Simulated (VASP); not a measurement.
# Pd (Pm-3m) in VASP: notebook

Runs on Pd. Level: PBE. Tasks: electric field gradients.

Everything below comes from runs of VASP 6.6.1. Logs are shortened: lines on timing, memory, paths and dates and some standing lists are left out, and cuts for length are marked.

## Step 1: The cell of the first run

The structure is cubic, space group Pm-3m (No. 221). Conventional cell: a = 2.613 Å, b = 2.613 Å, c = 2.613 Å, α = 90.00°, β = 90.00°, γ = 90.00°. Within 3.4 Å of Pd (site symmetry m-3m) lie 6 Pd at 2.61 Å.

## Step 2: Electric field gradients, PBE

INCAR reads:

```
PREC = Accurate
ENCUT = 520
EDIFF = 1E-8
ISMEAR = -1
SIGMA = 0.03
LREAL = False
LASPH = True
NELM = 100
ALGO = Normal
ISIF = 2
LWAVE = False
LCHARG = False
GGA = PE
LEFG = True
NBANDS = 11
```

KPOINTS reads:

```
Automatic mesh
0
Gamma
  13 13 13
```

POSCAR reads:

```
Pd
1.0
    2.6129210813      0.0000000000      0.0000000000
    0.0000000000      2.6129210813      0.0000000000
    0.0000000000      0.0000000000      2.6129210813
Pd
1
Direct
    0.0000000000      0.0000000000      0.0000000000
```

Potentials or basis: VASP PAW PBE potentials, release 64 (Pd).

On the command line:

```
$ cat potpaw_PBE.64/Pd/POTCAR > POTCAR
$ mpirun -np 1 vasp_std > vasp.out
```

OUTCAR:

```text
PREC = Accurate
   ENCUT = 520
   EDIFF = 1E-8
   ISMEAR = -1
   LREAL = False
   LASPH = True
   NELM = 100
   ISIF = 2
   GGA = PE

 ion  position               nearest neighbor table
   1  0.000  0.000  0.000-

  LATTYP: Found a simple cubic cell.
 ALAT       =     2.6129210813

  Lattice vectors:

 A1 = (   2.6129210813,   0.0000000000,   0.0000000000)
 A2 = (   0.0000000000,   2.6129210813,   0.0000000000)
 A3 = (   0.0000000000,   0.0000000000,   2.6129210813)

Analysis of symmetry for initial positions (statically):
=====================================================================
 Subroutine PRICEL returns:
 Original cell was already a primitive cell.

 Routine SETGRP: Setting up the symmetry group for a
 simple cubic supercell.

 Subroutine GETGRP returns: Found 48 space group operations
 (whereof 48 operations were pure point group operations)
 out of a pool of 48 trial point group operations.

The static configuration has the point symmetry O_h .

Analysis of symmetry for dynamics (positions and initial velocities):
=====================================================================
 Subroutine PRICEL returns:
 Original cell was already a primitive cell.

 Routine SETGRP: Setting up the symmetry group for a
 simple cubic supercell.

 Subroutine GETGRP returns: Found 48 space group operations
 (whereof 48 operations were pure point group operations)
 out of a pool of 48 trial point group operations.

The dynamic configuration has the point symmetry O_h .

 Subroutine INISYM returns: Found 48 space group operations
 (whereof 48 operations are pure point group operations),
 and found     1 'primitive' translations

----------------------------------------------------------------------------------------

                                     Primitive cell

  volume of cell :      17.8393

  direct lattice vectors                    reciprocal lattice vectors
     2.612921081  0.000000000  0.000000000     0.382713434  0.000000000  0.000000000
     0.000000000  2.612921081  0.000000000     0.000000000  0.382713434  0.000000000
     0.000000000  0.000000000  2.612921081     0.000000000  0.000000000  0.382713434

  length of vectors
     2.612921081  2.612921081  2.612921081     0.382713434  0.382713434  0.382713434

  position of ions in fractional coordinates (direct lattice)
     0.000000000  0.000000000  0.000000000

  ion indices of the primitive-cell ions
   primitive index   ion index
                 1           1

----------------------------------------------------------------------------------------

 KPOINTS: Automatic mesh

Automatic generation of k-mesh.
 Grid dimensions read from file:
 generate k-points for:   13   13   13

 Generating k-lattice:

  Cartesian coordinates                     Fractional coordinates (reciprocal lattice)
     0.029439495  0.000000000  0.000000000     0.076923077  0.000000000  0.000000000
     0.000000000  0.029439495  0.000000000     0.000000000  0.076923077  0.000000000
     0.000000000  0.000000000  0.029439495     0.000000000  0.000000000  0.076923077

  Length of vectors
     0.029439495  0.029439495  0.029439495

  Shift w.r.t. Gamma in fractional coordinates (k-lattice)
     0.000000000  0.000000000  0.000000000

 Subroutine IBZKPT returns following result:
 ===========================================

 Found     84 irreducible k-points:

 Following reciprocal coordinates:
            Coordinates               Weight
  0.000000  0.000000  0.000000      1.000000
  0.076923  0.000000  0.000000      6.000000
  0.153846  0.000000  0.000000      6.000000
  0.230769  0.000000  0.000000      6.000000
  0.307692  0.000000  0.000000      6.000000
  0.384615  0.000000  0.000000      6.000000
[... 16 lines left out ...]
  0.307692  0.307692  0.000000     12.000000
  0.384615  0.307692  0.000000     24.000000
 [... further k-points ...]
   k-points           NKPTS =     84   k-points in BZ     NKDIM =     84   number of bands    NBANDS=     11
   number of dos      NEDOS =    301   number of ions     NIONS =      1
   total plane-waves  NPLWV =   8000
   dimension x,y,z NGX =    20 NGY =   20 NGZ =   20
   dimension x,y,z NGXF=    40 NGYF=   40 NGZF=   40
   ions per type =               1
   NGX,Y,Z   is equivalent  to a cutoff of  12.72, 12.72, 12.72 a.u.
   NGXF,Y,Z  is equivalent  to a cutoff of  25.45, 25.45, 25.45 a.u.
 SYSTEM =  unknown system
   PREC   = accura    normal or accurate (medium, high low for compatibility)
   ISTART =      0    job   : 0-new  1-cont  2-samecut
   ICHARG =      2    charge: 1-file 2-atom 10-const
   ISPIN  =      1    spin polarized calculation?
   LNONCOLLINEAR =      F non collinear calculations
   LSORBIT =      F    spin-orbit coupling
   LASPH  =      T    aspherical Exc in radial PAW
   ENCUT  =  520.0 eV  38.22 Ry    6.18 a.u.   4.86  4.86  4.86*2*pi/ulx,y,z
   NELM   =    100;   NELMIN=  2; NELMDL= -5     # of ELM steps
   EDIFF  = 0.1E-07   stopping-criterion for ELM
   LREAL  =      F    real-space projection
   EDIFFG = 0.1E-06   stopping-criterion for IOM
   NSW    =      0    number of steps for IOM
   IBRION =     -1    ionic relax: 0-MD 1-quasi-New 2-CG
   NFREE  =      0    steps in history (QN), initial steepest desc. (CG)
   ISIF   =      2    stress and relaxation
   ISYM   =      2    0-nonsym 1-usesym 2-fastsym
   POTIM  = 0.5000    time-step for ionic-motion
   TEBEG  =    0.0;   TEEND  =   0.0 temperature during run
   PSTRESS=    0.0 pullay stress
   NELECT =      10.0000    total number of electrons
   NUPDOWN=      -1.0000    fix difference up-down
   EMIN   =  10.00;   EMAX   =-10.00  energy-range for DOS
   EFERMI =   0.00;   METHOD = LEGACY
   ISMEAR =    -1;   SIGMA  =   0.03  broadening in eV -4-tet -1-fermi 0-gaus
   EFERMI_NEDOS =   21; number of points for ismear=-14 and -15
   IALGO  =     38    algorithm
   IMIX   =      4    mixing-type and parameters
     AMIX     =   0.40;   BMIX     =  1.00
     AMIX_MAG =   1.60;   BMIX_MAG =  1.00
  volume/ion in A,a.u.               =      17.84       120.39
  Fermi-wavevector in a.u.,A,eV,Ry     =   1.349839  2.550825 24.790692  1.822064
  Thomas-Fermi vector in A             =   2.477393
   LORBIT       =      0    0 simple, 1 ext, 2 COOP (PROOUT), +10 PAW based schemes
   GGA     = PE    functional components
   LHFCALC =     F    Hartree Fock is set to
   AEXX    =    0.0000 exact exchange contribution
   IVDW    =     0    specifies the selected vdW correction
   LEPSILON=     F    determine dielectric tensor
   LRPA    =     F    only Hartree local field effects (RPA)
 non-spin polarized calculation
  energy-cutoff  :      520.00
  volume of cell :       17.84
 maximum number of plane-waves:       492
 NGX is ok and might be reduce to    20
   NGX =  9   NGY =  9   NGZ =  9

 number of electron      10.0000007 magnetization

 Free energy of the ion-electron system (eV)
  ---------------------------------------------------
  ext. energy  EPLUGINS =         0.00000000
  ---------------------------------------------------
  free energy    TOTEN  =        -4.71746329 eV

  energy without entropy =       -4.71291943  energy(sigma->0) =       -4.71519136

 E-fermi :   7.1537     XC(G=0): -11.9016

 val. band max:        7.1243487827   @ k =   0.2308   0.0769   0.0000
 cond. band min:       7.1560327739   @ k =   0.0000   0.0000   0.0000
 fundamental gap:      0.0316839913
 Fermi energy:         7.1537495545

 k-point     1 :       0.0000    0.0000    0.0000
  band No.  band energies     occupation
      1       1.2445      2.00000
      2       2.6935      2.00000
      3       2.6935      2.00000
      4       7.1560      0.96196
      5       7.1560      0.96196
      6       7.1560      0.96196
      7      23.5938      0.00000
      8      23.5938      0.00000
      9      23.5938      0.00000
     10      29.8841      0.00000
     11      29.9032      0.00000

 k-point     2 :       0.0769    0.0000    0.0000
  band No.  band energies     occupation
      1       1.3956      2.00000
      2       2.7188      2.00000
      3       2.8144      2.00000
      4       7.0558      1.92646
      5       7.0558      1.92646
      6       7.1641      0.82978
      7      22.3911      0.00000
      8      23.8447      0.00000
      9      23.8447      0.00000
     10      29.5205      0.00000
     11      29.9556      0.00000
[... 295 lines left out ...]
 k-point    24 :       0.3846    0.3077    0.0000
  band No.  band energies     occupation
      1       3.3080      2.00000
      2       3.5363      2.00000
      3       5.9835      2.00000
      4       6.0163      2.00000
      5       6.3022      2.00000
      6       8.8334      0.00000
      7      14.7770      0.00000
      8      19.8627      0.00000
      9      24.2758      0.00000
     10      29.2478      0.00000
     11      31.4325      0.00000

 [... further k-points ...]

------------------------ aborting loop because EDIFF is reached ----------------------------------------

  FORCE on cell =-STRESS in cart. coord.  units (eV):
  Direction    XX          YY          ZZ          XY          YZ          ZX
  --------------------------------------------------------------------------------------
  -------------------------------------------------------------------------------------
  Total       -0.0379579     -0.0379579     -0.0379579     -0.0000000     -0.0000000      0.0000000
  in kB       -3.4090533     -3.4090533     -3.4090533     -0.0000000     -0.0000000      0.0000000
  external PRESSURE =      -3.4090533 kB  Pullay stress =       0.0000000 kB

 VOLUME and BASIS-vectors are now :
 -----------------------------------------------------------------------------
  energy-cutoff  :      520.00
  volume of cell :       17.84
      direct lattice vectors                 reciprocal lattice vectors
     2.612921081  0.000000000  0.000000000     0.382713434  0.000000000  0.000000000
     0.000000000  2.612921081  0.000000000     0.000000000  0.382713434  0.000000000
     0.000000000  0.000000000  2.612921081     0.000000000  0.000000000  0.382713434

 POSITION                                       TOTAL-FORCE (eV/Angst)
 -----------------------------------------------------------------------------------
      0.00000      0.00000      0.00000         0.000000      0.000000      0.000000
 -----------------------------------------------------------------------------------
    total drift:                                0.000000      0.000000      0.000000

  FREE ENERGIE OF THE ION-ELECTRON SYSTEM (eV)
  ---------------------------------------------------
  free  energy   TOTEN  =        -4.7174632925 eV

  energy  without entropy=       -4.7129194317  energy(sigma->0) =       -4.71519136

 Electric field gradients (V/A^2)
---------------------------------------------------------------------
 ion       V_xx      V_yy      V_zz      V_xy      V_xz      V_yz
---------------------------------------------------------------------
   1      -0.000     0.000     0.000    -0.000     0.000     0.000
---------------------------------------------------------------------

 Electric field gradients after diagonalization (V/A^2)
 (convention: |V_zz| > |V_xx| > |V_yy|)
----------------------------------------------------------------------
 ion       V_xx      V_yy      V_zz     asymmetry (V_yy - V_xx)/ V_zz
----------------------------------------------------------------------
   1       0.000    -0.000     0.000      -0.111
----------------------------------------------------------------------

           NMR quadrupolar parameters

 Cq : quadrupolar parameter    Cq=e*Q*V_zz/h
 eta: asymmetry parameters     (V_yy - V_xx)/ V_zz
 Q  : nuclear electric quadrupole moment in mb (millibarn)
----------------------------------------------------------------------
 ion       Cq(MHz)       eta       Q (mb)
----------------------------------------------------------------------
   1       0.000      -0.111       1.000
----------------------------------------------------------------------
```

Wall time 21 s (1 thread of Intel Xeon 8259CL, shared host); peak memory 0.13 GiB.

What came out:

| Item | Value |
| --- | --- |
| Free energy | -4.7175 eV |
| Pressure | -0.3 GPa |
| Band gap on the k mesh | zero (band 5 reaches 8.22 eV, above the bottom of band 6 at 6.56 eV) |

Levels at points of the mesh, in eV from the Fermi level:
```csv
k point,band 3,band 4,band 5,band 6,band 7,band 8
"(0.00, 0.00, 0.00)",-4.46,0.00,0.00,0.00,16.44,16.44
```

Caveat: without QUAD_EFG the Cq values of the log hold for a quadrupole moment of 1 mb, not for the nuclei.

## Step 3: Electric field gradients, PBE

INCAR reads:

```
SYSTEM = Pd
ALGO = Normal ; EDIFF = 1E-8
ENCUT = 520 ; GGA = PE
ISIF = 2 ; ISMEAR = -1
LASPH = .True. ; LCHARG = .False.
LEFG = .True. ; LREAL = .False.
LWAVE = .False. ; NBANDS = 11
NELM = 80 ; PREC = Accurate
SIGMA = 0.03
```

KPOINTS reads:

```
k-points
0
Gamma
  13 13 13
  0 0 0
```

POSCAR is that of step 2.

Potentials or basis: VASP PAW PBE potentials, release 64 (Pd).

On the command line:

```
$ cat potpaw_PBE.64/Pd/POTCAR > POTCAR
$ mpirun -np 1 vasp_std > vasp.out
```

OUTCAR:

```text
SYSTEM = Pd
   EDIFF = 1E-8
   ENCUT = 520
   GGA = PE
   ISIF = 2
   ISMEAR = -1
   LASPH = .True.
   LREAL = .False.
   NELM = 80
   PREC = Accurate

 ion  position               nearest neighbor table
   1  0.000  0.000  0.000-

  LATTYP: Found a simple cubic cell.
 ALAT       =     2.6129210813

  Lattice vectors:

 A1 = (   2.6129210813,   0.0000000000,   0.0000000000)
 A2 = (   0.0000000000,   2.6129210813,   0.0000000000)
 A3 = (   0.0000000000,   0.0000000000,   2.6129210813)

Analysis of symmetry for initial positions (statically):
=====================================================================
 Subroutine PRICEL returns:
 Original cell was already a primitive cell.

 Routine SETGRP: Setting up the symmetry group for a
 simple cubic supercell.

 Subroutine GETGRP returns: Found 48 space group operations
 (whereof 48 operations were pure point group operations)
 out of a pool of 48 trial point group operations.

[... 514 lines left out ...]

 VOLUME and BASIS-vectors are now :
 -----------------------------------------------------------------------------
  energy-cutoff  :      520.00
  volume of cell :       17.84
      direct lattice vectors                 reciprocal lattice vectors
     2.612921081  0.000000000  0.000000000     0.382713434  0.000000000  0.000000000
     0.000000000  2.612921081  0.000000000     0.000000000  0.382713434  0.000000000
     0.000000000  0.000000000  2.612921081     0.000000000  0.000000000  0.382713434

 POSITION                                       TOTAL-FORCE (eV/Angst)
 -----------------------------------------------------------------------------------
      0.00000      0.00000      0.00000         0.000000      0.000000      0.000000
 -----------------------------------------------------------------------------------
    total drift:                                0.000000      0.000000      0.000000

  FREE ENERGIE OF THE ION-ELECTRON SYSTEM (eV)
  ---------------------------------------------------
  free  energy   TOTEN  =        -4.7174632925 eV

  energy  without entropy=       -4.7129194317  energy(sigma->0) =       -4.71519136

 Electric field gradients (V/A^2)
---------------------------------------------------------------------
 ion       V_xx      V_yy      V_zz      V_xy      V_xz      V_yz
---------------------------------------------------------------------
   1      -0.000     0.000     0.000    -0.000     0.000     0.000
---------------------------------------------------------------------

 Electric field gradients after diagonalization (V/A^2)
 (convention: |V_zz| > |V_xx| > |V_yy|)
----------------------------------------------------------------------
 ion       V_xx      V_yy      V_zz     asymmetry (V_yy - V_xx)/ V_zz
----------------------------------------------------------------------
   1       0.000    -0.000     0.000      -0.111
----------------------------------------------------------------------

           NMR quadrupolar parameters

 Cq : quadrupolar parameter    Cq=e*Q*V_zz/h
 eta: asymmetry parameters     (V_yy - V_xx)/ V_zz
 Q  : nuclear electric quadrupole moment in mb (millibarn)
----------------------------------------------------------------------
 ion       Cq(MHz)       eta       Q (mb)
----------------------------------------------------------------------
   1       0.000      -0.111       1.000
----------------------------------------------------------------------
```

OSZICAR:

```text
N       E                     dE             d eps       ncg     rms          rms(c)
DAV:   1     0.431019519385E+02    0.43102E+02   -0.50034E+03  1864   0.826E+02
DAV:   2    -0.424489588610E+01   -0.47347E+02   -0.45542E+02  2081   0.176E+02
DAV:   3    -0.487546237953E+01   -0.63057E+00   -0.62810E+00  2212   0.218E+01
DAV:   4    -0.487948207491E+01   -0.40197E-02   -0.40193E-02  2181   0.180E+00
DAV:   5    -0.487954817802E+01   -0.66103E-04   -0.66102E-04  2361   0.206E-01    0.532E+00
DAV:   6    -0.472290493872E+01    0.15664E+00   -0.66979E-01  2091   0.662E+00    0.275E+00
DAV:   7    -0.471897384298E+01    0.39311E-02   -0.26039E-03  2284   0.558E-01    0.152E+00
DAV:   8    -0.471745554076E+01    0.15183E-02   -0.11480E-03  2067   0.253E-01    0.227E-02
DAV:   9    -0.471746120261E+01   -0.56618E-05   -0.88040E-06  2826   0.228E-02    0.944E-03
DAV:  10    -0.471746335082E+01   -0.21482E-05   -0.11843E-06  2163   0.100E-02    0.669E-04
DAV:  11    -0.471746329003E+01    0.60793E-07   -0.19909E-08  2348   0.940E-04    0.429E-04
DAV:  12    -0.471746329254E+01   -0.25152E-08   -0.68482E-09  1933   0.791E-04
   1 F= -.47174633E+01 E0= -.47151914E+01  d E =-.454386E-02
```

stdout:

```text
POSCAR found type information on POSCAR Pd
 POSCAR found :  1 types and       1 ions
 scaLAPACK will be used
 LDA part: xc-table for (Slater+PW92), standard interpolation
 POSCAR, INCAR and KPOINTS ok, starting setup
 FFT: planning ... GRIDC
 FFT: planning ... GRID_SOFT
 FFT: planning ... GRID
 WAVECAR not read
 entering main loop
ion   1
```

Run time: 22 s. Hardware: 1 thread of Intel Xeon 8259CL, shared host; peak memory 0.13 GiB.

Results:

| Property | Result |
| --- | --- |
| Free energy | -4.7175 eV |
| Pressure | -0.3 GPa |
| Band gap on the k mesh | zero (band 5 reaches 8.22 eV, above the bottom of band 6 at 6.56 eV) |

Caveat: without QUAD_EFG the Cq values of the log hold for a quadrupole moment of 1 mb, not for the nuclei.
